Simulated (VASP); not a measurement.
A run of VASP 6.6.1 is set up as follows.

File INCAR:

```
SYSTEM = Mn
PREC = Accurate
ENCUT = 600
EDIFF = 1E-6
ISMEAR = 0
SIGMA = 0.1
LREAL = .False.
LASPH = .True.
NELM = 150
ALGO = Normal
ISIF = 3
LWAVE = .False.
LCHARG = .False.
ISPIN = 2
MAGMOM = 0.55
LORBIT = 11
LMAXMIX = 4
GGA = PE
IBRION = 2
NSW = 100
EDIFFG = -0.005
```

KPOINTS

```
Automatic mesh
0
Gamma
  20 20 20
  0 0 0
```

POSCAR

```
Mn
1.0
   -1.3940510664      1.3940510664      1.3940510664
    1.3940510664     -1.3940510664      1.3940510664
    1.3940510664      1.3940510664     -1.3940510664
Mn
1
Direct
    0.0000000000      0.0000000000      0.0000000000
```

Potentials or basis: VASP PAW PBE potentials, release 64 (Mn_pv).

Command:

```bash
$ cat potpaw_PBE.64/Mn_pv/POTCAR > POTCAR
$ mpirun -np 1 vasp_std > vasp.out
```

(1) What does it give for the relaxed cell?

(2) Predict the relaxed volume.

(3) What does it give for the space group after relaxing (to 0.1 Å)?

Results:

(1) a = 2.422 Å, b = 2.422 Å, c = 2.422 Å, α = 109.47°, β = 109.47°, γ = 109.47°.

(2) 10.94 Å³/atom.

(3) Im-3m (No. 229).

Run time: the PBE cell relaxation behind this took 2.8 min of wall time on one MPI rank of virtual AMD Turin. The host was shared, so the time is rough.
